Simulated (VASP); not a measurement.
# MgO (P6_3/mmc) in VASP: notebook

MgO is run at these levels: LDA; tasks: single point.

Everything below comes from runs of VASP 6.6.1. Logs are shortened: lines on timing, memory, paths and dates and some standing lists are left out, and cuts for length are marked.

## Step 1: The cell of the first run

The structure is hexagonal, space group P6_3/mmc (No. 194). Conventional cell: a = 3.486 Å, b = 3.486 Å, c = 4.178 Å, α = 90.00°, β = 90.00°, γ = 120.00°. Within 2.7 Å of Mg (site symmetry -6m2) lie 5 O at 2.01 to 2.09 Å. Within 2.7 Å of O (site symmetry -6m2) lie 5 Mg at 2.01 to 2.09 Å.

## Step 2: Single point, LDA

File INCAR:

```
SYSTEM = MgO
ALGO = Normal
EDIFF = 1E-6
ENCUT = 600
GGA_COMPAT = .FALSE.
ISIF = 2
ISMEAR = 0
LASPH = .TRUE.
LCHARG = .TRUE.
LELF = .TRUE.
LREAL = .FALSE.
LVHAR = .TRUE.
LWAVE = .FALSE.
NBANDS = 16
NELM = 120
PREC = Accurate
SIGMA = 0.1
```

File KPOINTS:

```
k-points
0
G
  6 6 4
  0 0 0
```

File POSCAR:

```
MgO
1.0
    3.4863778627      0.0000000000      0.0000000000
   -1.7431889314      3.0192917963      0.0000000000
    0.0000000000      0.0000000000      4.1780412200
Mg O
2 2
Direct
    0.6666666700      0.3333333300      0.7500000000
    0.3333333300      0.6666666700      0.2500000000
    0.6666666700      0.3333333300      0.2500000000
    0.3333333300      0.6666666700      0.7500000000
```

Potentials or basis: VASP PAW LDA potentials, release 64 (Mg, O).

On the command line:

```bash
$ cat potpaw_LDA.64/Mg/POTCAR potpaw_LDA.64/O/POTCAR > POTCAR
$ mpirun -np 1 vasp_std > vasp.out
```

OUTCAR:

```text
SYSTEM = MgO
   EDIFF = 1E-6
   ENCUT = 600
   ISIF = 2
   ISMEAR = 0
   LASPH = .TRUE.
   LREAL = .FALSE.
   NELM = 120
   PREC = Accurate

 ion  position               nearest neighbor table
   1  0.667  0.333  0.750-   4 2.01   4 2.01   4 2.01   3 2.09   3 2.09   2 2.90   2 2.90   2 2.90
                             2 2.90   2 2.90   2 2.90
   2  0.333  0.667  0.250-   3 2.01   3 2.01   3 2.01   4 2.09   4 2.09   1 2.90   1 2.90   1 2.90
                             1 2.90   1 2.90   1 2.90
   3  0.667  0.333  0.250-   2 2.01   2 2.01   2 2.01   1 2.09   1 2.09
   4  0.333  0.667  0.750-   1 2.01   1 2.01   1 2.01   2 2.09   2 2.09

  LATTYP: Found a hexagonal cell.
 ALAT       =     3.4863778627
 C/A-ratio  =     1.1983902447

  Lattice vectors:

 A1 = (   3.4863778627,   0.0000000000,   0.0000000000)
 A2 = (  -1.7431889314,   3.0192917963,   0.0000000000)
 A3 = (   0.0000000000,   0.0000000000,   4.1780412200)

Analysis of symmetry for initial positions (statically):
=====================================================================
 Subroutine PRICEL returns:
 Original cell was already a primitive cell.

 Routine SETGRP: Setting up the symmetry group for a
 hexagonal supercell.

 Subroutine GETGRP returns: Found 24 space group operations
 (whereof 12 operations were pure point group operations)
 out of a pool of 24 trial point group operations.

The static configuration has the point symmetry D_3d.
 The point group associated with its full space group is D_6h.

Analysis of symmetry for dynamics (positions and initial velocities):
=====================================================================
 Subroutine PRICEL returns:
 Original cell was already a primitive cell.

 Routine SETGRP: Setting up the symmetry group for a
 hexagonal supercell.

 Subroutine GETGRP returns: Found 24 space group operations
 (whereof 12 operations were pure point group operations)
 out of a pool of 24 trial point group operations.

The dynamic configuration has the point symmetry D_3d.
 The point group associated with its full space group is D_6h.

 Subroutine INISYM returns: Found 24 space group operations
 (whereof 12 operations are pure point group operations),
 and found     1 'primitive' translations

----------------------------------------------------------------------------------------

                                     Primitive cell

  volume of cell :      43.9797

  direct lattice vectors                    reciprocal lattice vectors
     3.486377863  0.000000000  0.000000000     0.286830642  0.165601748  0.000000000
    -1.743188931  3.019291796  0.000000000     0.000000000  0.331203497  0.000000000
     0.000000000  0.000000000  4.178041220     0.000000000  0.000000000  0.239346609

  length of vectors
     3.486377863  3.486377863  4.178041220     0.331203497  0.331203497  0.239346609

  position of ions in fractional coordinates (direct lattice)
     0.666666670  0.333333330  0.750000000
     0.333333330  0.666666670  0.250000000
     0.666666670  0.333333330  0.250000000
     0.333333330  0.666666670  0.750000000

  ion indices of the primitive-cell ions
   primitive index   ion index
                 1           1
                 2           2
                 3           3
                 4           4

----------------------------------------------------------------------------------------

 KPOINTS: k-points

Automatic generation of k-mesh.
 Grid dimensions read from file:
 generate k-points for:    6    6    4

 Generating k-lattice:

  Cartesian coordinates                     Fractional coordinates (reciprocal lattice)
     0.047805107  0.027600291  0.000000000     0.166666667  0.000000000  0.000000000
     0.000000000  0.055200583  0.000000000     0.000000000  0.166666667  0.000000000
     0.000000000  0.000000000  0.059836652     0.000000000  0.000000000  0.250000000

  Length of vectors
     0.055200583  0.055200583  0.059836652

  Shift w.r.t. Gamma in fractional coordinates (k-lattice)
     0.000000000  0.000000000  0.000000000

 Subroutine IBZKPT returns following result:
 ===========================================

 Found     21 irreducible k-points:

 Following reciprocal coordinates:
            Coordinates               Weight
  0.000000  0.000000  0.000000      1.000000
  0.166667 -0.000000  0.000000      6.000000
  0.333333  0.000000  0.000000      6.000000
  0.500000 -0.000000  0.000000      3.000000
  0.166667  0.166667  0.000000      6.000000
  0.333333  0.166667  0.000000     12.000000
[... 13 lines left out ...]
  0.333333  0.166667  0.500000     12.000000
  0.333333  0.333333  0.500000      2.000000
   k-points           NKPTS =     21   k-points in BZ     NKDIM =     21   number of bands    NBANDS=     16
   number of dos      NEDOS =    301   number of ions     NIONS =      4
   total plane-waves  NPLWV =  28224
   dimension x,y,z NGX =    28 NGY =   28 NGZ =   36
   dimension x,y,z NGXF=    56 NGYF=   56 NGZF=   72
   ions per type =               2   2
   NGX,Y,Z   is equivalent  to a cutoff of  13.35, 13.35, 14.32 a.u.
   NGXF,Y,Z  is equivalent  to a cutoff of  26.70, 26.70, 28.65 a.u.
 SYSTEM =  MgO
   PREC   = accura    normal or accurate (medium, high low for compatibility)
   ISTART =      0    job   : 0-new  1-cont  2-samecut
   ICHARG =      2    charge: 1-file 2-atom 10-const
   ISPIN  =      1    spin polarized calculation?
   LNONCOLLINEAR =      F non collinear calculations
   LSORBIT =      F    spin-orbit coupling
   LASPH  =      T    aspherical Exc in radial PAW
   ENCUT  =  600.0 eV  44.10 Ry    6.64 a.u.   6.96  6.96  8.34*2*pi/ulx,y,z
   NELM   =    120;   NELMIN=  2; NELMDL= -5     # of ELM steps
   EDIFF  = 0.1E-05   stopping-criterion for ELM
   LREAL  =      F    real-space projection
   EDIFFG = 0.1E-04   stopping-criterion for IOM
   NSW    =      0    number of steps for IOM
   IBRION =     -1    ionic relax: 0-MD 1-quasi-New 2-CG
   NFREE  =      0    steps in history (QN), initial steepest desc. (CG)
   ISIF   =      2    stress and relaxation
   ISYM   =      2    0-nonsym 1-usesym 2-fastsym
   POTIM  = 0.5000    time-step for ionic-motion
   TEBEG  =    0.0;   TEEND  =   0.0 temperature during run
   PSTRESS=    0.0 pullay stress
   NELECT =      16.0000    total number of electrons
   NUPDOWN=      -1.0000    fix difference up-down
   EMIN   =  10.00;   EMAX   =-10.00  energy-range for DOS
   EFERMI =   0.00;   METHOD = LEGACY
   ISMEAR =     0;   SIGMA  =   0.10  broadening in eV -4-tet -1-fermi 0-gaus
   EFERMI_NEDOS =   21; number of points for ismear=-14 and -15
   IALGO  =     38    algorithm
   IMIX   =      4    mixing-type and parameters
     AMIX     =   0.40;   BMIX     =  1.00
     AMIX_MAG =   1.60;   BMIX_MAG =  1.00
  volume/ion in A,a.u.               =      10.99        74.20
  Fermi-wavevector in a.u.,A,eV,Ry     =   1.168685  2.208494 18.583167  1.365824
  Thomas-Fermi vector in A             =   2.305168
   LORBIT       =      0    0 simple, 1 ext, 2 COOP (PROOUT), +10 PAW based schemes
   GGA     = CA    functional components
   LHFCALC =     F    Hartree Fock is set to
   AEXX    =    0.0000 exact exchange contribution
   IVDW    =     0    specifies the selected vdW correction
   LEPSILON=     F    determine dielectric tensor
   LRPA    =     F    only Hartree local field effects (RPA)
 non-spin polarized calculation
 Gauss-broadening in eV      SIGMA  =   0.10
  energy-cutoff  :      600.00
  volume of cell :       43.98
 maximum number of plane-waves:      1485
 NGX is ok and might be reduce to    28

 number of electron      15.9999998 magnetization

 Free energy of the ion-electron system (eV)
  ---------------------------------------------------
  ext. energy  EPLUGINS =         0.00000000
  ---------------------------------------------------
  free energy    TOTEN  =       -26.50309303 eV

  energy without entropy =      -26.50309303  energy(sigma->0) =      -26.50309303

 E-fermi :   2.1271     XC(G=0): -10.6010

 val. band max:        1.6783517298   @ k =   0.0000   0.0000   0.0000
 cond. band min:       5.0133845059   @ k =   0.0000   0.0000   0.0000
 fundamental gap:      3.3350327761
 Fermi energy:         2.1270914113

 k-point     1 :       0.0000    0.0000    0.0000
  band No.  band energies     occupation
      1     -14.9802      2.00000
      2     -13.5062      2.00000
      3      -2.0275      2.00000
      4      -0.0821      2.00000
      5      -0.0821      2.00000
      6       0.8667      2.00000
[... 8 lines left out ...]
     15      17.0365      0.00000
     16      17.0371      0.00000

 k-point     2 :       0.1667   -0.0000    0.0000
  band No.  band energies     occupation
      1     -14.8400      2.00000
      2     -13.5322      2.00000
      3      -1.8108      2.00000
      4      -0.5384      2.00000
      5      -0.2788      2.00000
      6       0.3231      2.00000
[... 8 lines left out ...]
     15      16.0307      0.00000
     16      16.2549      0.00000

 k-point     3 :       0.3333    0.0000    0.0000
  band No.  band energies     occupation
      1     -14.4980      2.00000
      2     -13.6411      2.00000
      3      -1.5133      2.00000
      4      -1.2339      2.00000
      5      -0.5778      2.00000
      6      -0.1573      2.00000
[... 8 lines left out ...]
     15      15.5211      0.00000
     16      16.1147      0.00000

 k-point     4 :       0.5000   -0.0000    0.0000
  band No.  band energies     occupation
      1     -14.2435      2.00000
      2     -13.7764      2.00000
      3      -1.9490      2.00000
      4      -0.7354      2.00000
      5      -0.7025      2.00000
      6      -0.3158      2.00000
[... 8 lines left out ...]
     15      16.0880      0.00000
     16      16.2234      0.00000
[... 267 lines left out ...]
 k-point    19 :       0.1667    0.1667    0.5000
  band No.  band energies     occupation
      1     -14.0615      2.00000
      2     -14.0615      2.00000
      3      -1.7656      2.00000
      4      -1.7656      2.00000
      5       0.0098      2.00000
      6       0.0098      2.00000
[... 8 lines left out ...]
     15      17.0152      0.00000
     16      17.0152      0.00000

 k-point    20 :       0.3333    0.1667    0.5000
  band No.  band energies     occupation
      1     -13.9436      2.00000
      2     -13.9436      2.00000
      3      -2.1014      2.00000
      4      -2.1014      2.00000
      5      -0.3641      2.00000
      6      -0.3641      2.00000
[... 8 lines left out ...]
     15      17.4814      0.00000
     16      17.4814      0.00000

 k-point    21 :       0.3333    0.3333    0.5000
  band No.  band energies     occupation
      1     -13.9045      2.00000
      2     -13.9045      2.00000
      3      -1.9870      2.00000
      4      -1.9870      2.00000
      5      -0.8546      2.00000
      6      -0.8546      2.00000
[... 8 lines left out ...]
     15      18.9776      0.00000
     16      18.9776      0.00000

------------------------ aborting loop because EDIFF is reached ----------------------------------------

  FORCE on cell =-STRESS in cart. coord.  units (eV):
  Direction    XX          YY          ZZ          XY          YZ          ZX
  --------------------------------------------------------------------------------------
  -------------------------------------------------------------------------------------
  Total       -1.6322491     -1.6322491     -1.6446676      0.0000000      0.0000000      0.0000000
  in kB      -59.4627184    -59.4627184    -59.9151215      0.0000000      0.0000000      0.0000000
  external PRESSURE =     -59.6135195 kB  Pullay stress =       0.0000000 kB

 VOLUME and BASIS-vectors are now :
 -----------------------------------------------------------------------------
  energy-cutoff  :      600.00
  volume of cell :       43.98
      direct lattice vectors                 reciprocal lattice vectors
     3.486377863  0.000000000  0.000000000     0.286830642  0.165601748  0.000000000
    -1.743188931  3.019291796  0.000000000     0.000000000  0.331203497  0.000000000
     0.000000000  0.000000000  4.178041220     0.000000000  0.000000000  0.239346609

 POSITION                                       TOTAL-FORCE (eV/Angst)
 -----------------------------------------------------------------------------------
      1.74319      1.00643      3.13353        -0.000000      0.000000      0.000000
     -0.00000      2.01286      1.04451        -0.000000     -0.000000      0.000000
      1.74319      1.00643      1.04451        -0.000000     -0.000000      0.000000
     -0.00000      2.01286      3.13353         0.000000      0.000000      0.000000
 -----------------------------------------------------------------------------------
    total drift:                               -0.000004      0.000003     -0.000000

  FREE ENERGIE OF THE ION-ELECTRON SYSTEM (eV)
  ---------------------------------------------------
  free  energy   TOTEN  =       -26.5030930262 eV

  energy  without entropy=      -26.5030930262  energy(sigma->0) =      -26.50309303
```

It took 27 s on 1 thread of Intel Xeon 8259CL, shared host; peak memory 0.15 GiB.

Results:

| Property | Result |
| --- | --- |
| Free energy | -26.5031 eV |
| Pressure | -6.0 GPa |
| Band gap on the k mesh | 3.33 eV |

Caveat: the cell stands under tension.

## Step 3: Single point, LDA

This run uses another cell than the first one, of 10.45 Å³/atom.

File INCAR:

```
SYSTEM = MgO
PREC = Accurate
ENCUT = 600
EDIFF = 1E-6
ISMEAR = 0
SIGMA = 0.01
LREAL = .False.
LASPH = .True.
NELM = 120
ALGO = Normal
ISIF = 2
LWAVE = .False.
LCHARG = .False.
NBANDS = 16
GGA_COMPAT = .False.
```

File KPOINTS:

```
regular mesh
0
Gamma
  6 6 6
  0 0 0
```

File POSCAR:

```
MgO
1.0
    3.4265760577      0.0000000000      0.0000000000
   -1.7132880288      2.9675019139      0.0000000000
    0.0000000000      0.0000000000      4.1125883338
Mg O
2 2
Direct
    0.6666666667      0.3333333333      0.7500000000
    0.3333333333      0.6666666667      0.2500000000
    0.6666666667      0.3333333333      0.2500000000
    0.3333333333      0.6666666667      0.7500000000
```

Potentials or basis: VASP PAW LDA potentials, release 64 (Mg, O).

On the command line:

```bash
$ cat potpaw_LDA.64/Mg/POTCAR potpaw_LDA.64/O/POTCAR > POTCAR
$ mpirun -np 1 vasp_std > vasp.out
```

Run time: 32 s. Hardware: 1 thread of Intel Xeon 8259CL, shared host; peak memory 0.16 GiB.

It converged, with:

| Quantity | Value |
| --- | --- |
| Free energy | -26.5337 eV |
| Pressure | 1.0 GPa |
| Band gap on the k mesh | 3.59 eV |

Stress tensor (GPa, compression positive):
```
1.00 0.00 0.00
0.00 1.00 0.00
0.00 0.00 1.09
```

Levels at points of the mesh, in eV from the valence-band top:
```tsv
k point	band 5	band 6	band 7	band 8	band 9	band 10	band 11	band 12
(0.00, 0.00, 0.00)	-1.86	-0.88	-0.88	0.00	3.59	9.65	12.46	12.61
(0.50, 0.00, 0.00)	-2.50	-2.08	-1.41	-0.56	6.96	9.44	9.79	12.45
(0.00, 0.00, 0.50)	-1.40	-1.40	-1.40	-1.40	6.61	6.61	12.97	12.97
(0.50, 0.00, 0.50)	-1.65	-1.65	-0.91	-0.91	7.32	7.32	12.34	12.34
```

[end of part 1 of 2]
